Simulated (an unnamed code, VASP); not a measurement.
# One calculation of BaSi2C2, two programs

INCAR

```
SYSTEM = BaSi2C2
PREC = Accurate
ENCUT = 520
EDIFF = 1E-7
ISMEAR = 0
SIGMA = 0.1
LREAL = .FALSE.
LASPH = .TRUE.
NELM = 150
ALGO = Normal
ISIF = 2
LWAVE = .FALSE.
LCHARG = .FALSE.
ISPIN = 2
MAGMOM = 0 0 0 1 1
LORBIT = 11
GGA = PE
NBANDS = 25
```

The input KPOINTS:

```
Automatic mesh
0
G
  6 6 4
  0 0 0
```

The input POSCAR:

```
BaSi2C2
1.0
    2.2139421100     -2.8984884700      0.0000000000
    2.2139421100      2.8984884700      0.0000000000
    0.0000000000      0.0000000000      6.9302186500
Ba Si C
1 2 2
Direct
    0.0000000000      0.0000000000      0.5000000000
    0.6492465000      0.3507535000      0.5000000000
    0.3507535000      0.6492465000      0.5000000000
    0.6903358200      0.6903358200      0.0000000000
    0.3096641800      0.3096641800      0.0000000000
```

Input for the unnamed code:

```yaml
crystal:
  lattice:
    - [2.21394211, -2.89848847, 0.0]
    - [2.21394211, 2.89848847, 0.0]
    - [0.0, 0.0, 6.93021865]
  atoms:
    - { symbol: Ba, position: [0.0, 0.0, 0.5] }
    - { symbol: Si, position: [0.6492465, 0.3507535, 0.5] }
    - { symbol: Si, position: [0.3507535, 0.6492465, 0.5] }
    - { symbol: C, position: [0.69033582, 0.69033582, 0.0], spin: 1.0 }
    - { symbol: C, position: [0.30966418, 0.30966418, 0.0], spin: 1.0 }
basis:
  ecutwfc: 420
kpoints:
  mp_grid: { grid: [6, 6, 4] }
hamiltonian:
  xc: pbe
scf:
  occupations: { method: gaussian, width: 0.1 }
  lower_state_search: "off"
output:
  forces: true
  stress: true
  eigenvalues: true
  populations: true
magnetization:
  spin_polarized: true
```

Alike in both runs: task single point; functional PBE; k mesh 6 × 6 × 4; occupations gaussian, width 0.1 eV; collinear spin.

```csv
,VASP,unnamed code
version,VASP 6.6.1,unnamed code
potentials or method,"VASP PAW PBE potentials, release 64 (Ba_sv, Si, C)","scalar-relativistic, plane waves, PAW"
plane-wave cutoff (eV),520,420
valence electrons in the cell,26,26
```

The unnamed code gave:

* gap on the k mesh at the Fermi level (eV): none
* rms of the force components (eV/Å): 3.470
* net moment per atom (μB): 0.04
* size of the moment on the site where the two differ most (μB): 0.06

**Question.** What did VASP give for the same quantities?

**Answer.** gap on the k mesh at the Fermi level (eV): none; rms of the force components (eV/Å): 3.271; net moment per atom (μB): 0.04; size of the moment on the site where the two differ most (μB): 0.07.

Site moments also hang on the region over which each program counts them. Atom by atom the forces differ by 0.287 eV/Å (rms over components). A gap of «none» marks a metal or a gap that the smearing closes. With one functional, cell and mesh, what is left measures potentials, basis and numerics.

Neither program's run includes spin-orbit coupling.

Time and hardware:

- unnamed code: 52 s of wall time on 1 thread of an Arm Neoverse N1, started by `dft run input.yaml --threads 1 --pin off --max-ram 2560MiB --backend cpu --events-out ev --progress --plain --runs-dir out`.

Each time is that of a single run on a host shared with other jobs, which can slow it. A run may also have computed things that aren't shown. The unnamed code was a development build. These times show the scale of the cost.
